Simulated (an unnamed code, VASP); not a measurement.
**Two plane-wave programs on MgGaC4N4**

The input INCAR:

```
SYSTEM = MgGaC4N4
PREC = Accurate ; ENCUT = 600
EDIFF = 1E-6 ; ISMEAR = 0
SIGMA = 0.1 ; LREAL = .False.
LASPH = .True. ; NELM = 100
ALGO = Normal ; ISIF = 3
LWAVE = .False. ; LCHARG = .False.
GGA = PE ; IBRION = 2
NSW = 90 ; EDIFFG = -0.04
```

KPOINTS

```
regular mesh
0
Gamma
  4 4 4
  0 0 0
```

POSCAR

```
MgGaC4N4
1.0
    5.9363154700      0.0000000000      0.0000000000
    0.0000000000      5.9363154700      0.0000000000
    0.0000000000      0.0000000000      5.9363154700
Mg Ga C N
1 1 4 4
Direct
    0.5000000000      0.5000000000      0.5000000000
    0.0000000000      0.0000000000      0.0000000000
    0.1843999200      0.1843999200      0.1843999200
    0.1843999200      0.8156000800      0.8156000800
    0.8156000800      0.1843999200      0.8156000800
    0.8156000800      0.8156000800      0.1843999200
    0.2981910100      0.2981910100      0.2981910100
    0.2981910100      0.7018089900      0.7018089900
    0.7018089900      0.2981910100      0.7018089900
    0.7018089900      0.7018089900      0.2981910100
```

Input for the unnamed code:

```yaml
crystal:
  lattice:
    - [5.93631547, 0.0, 0.0]
    - [0.0, 5.93631547, 0.0]
    - [0.0, 0.0, 5.93631547]
  atoms:
    - { symbol: Mg, position: [0.5, 0.5, 0.5] }
    - { symbol: Ga, position: [0.0, 0.0, 0.0] }
    - { symbol: C, position: [0.18439992, 0.18439992, 0.18439992] }
    - { symbol: C, position: [0.18439992, 0.81560008, 0.81560008] }
    - { symbol: C, position: [0.81560008, 0.18439992, 0.81560008] }
    - { symbol: C, position: [0.81560008, 0.81560008, 0.18439992] }
    - { symbol: "N", position: [0.29819101, 0.29819101, 0.29819101] }
    - { symbol: "N", position: [0.29819101, 0.70180899, 0.70180899] }
    - { symbol: "N", position: [0.70180899, 0.29819101, 0.70180899] }
    - { symbol: "N", position: [0.70180899, 0.70180899, 0.29819101] }
basis:
  ecutwfc: 420
kpoints:
  mp_grid: { grid: [4, 4, 4] }
hamiltonian:
  xc: pbe
scf:
  occupations: { method: gaussian, width: 0.1 }
  lower_state_search: "off"
output:
  forces: true
  stress: true
  eigenvalues: true
relax:
  adjacent_minimum: "off"
  f_tol: 0.04
  max_steps: 70
  cell: { stress_tol: 0.4 }
```

Alike in both runs: task relaxation of cell and atoms; functional PBE; k mesh 4 × 4 × 4; occupations gaussian, width 0.1 eV; no spin polarisation.

|  | VASP | unnamed code |
| --- | --- | --- |
| version | VASP 6.6.1 | unnamed code |
| potentials or method | VASP PAW PBE potentials, release 64 (Mg, Ga_d, C, N) | scalar-relativistic, plane waves, PAW |
| plane-wave cutoff (eV) | 600 | 420 |
| valence electrons in the cell | 51 | 59 |

|  | VASP | unnamed code | unnamed code less VASP |
| --- | --- | --- | --- |
| gap on the k mesh at the Fermi level, each at its own relaxed structure (eV) | none | none | - |
| relaxed volume (Å³/atom) | 21.43 | 21.38 | -0.046 |
| relaxed length of the cell vector where the two differ most in proportion (Å) | 5.984 | 5.980 | -0.0043 |

A gap of «none» marks a metal or a gap that the smearing closes. VASP's potentials hold 51 valence electrons a cell and the unnamed code's 59, so a difference there can come from the potentials and not from the codes.

Noted on VASP's run: the standard files for N, O and F lose accuracy on very short bonds.

How long it took:

- unnamed code: 11 s of wall time on 1 thread of an AMD EPYC 9R45 (Zen 5), started by `dft run input.yaml --threads 1 --pin off --max-ram 2560MiB --backend cpu --events-out ev --progress --plain --runs-dir out`.

Each run was timed once on a shared host, so it is rough. The unnamed code's time covers its whole relaxation, of 4 steps. The unnamed code was a development build.
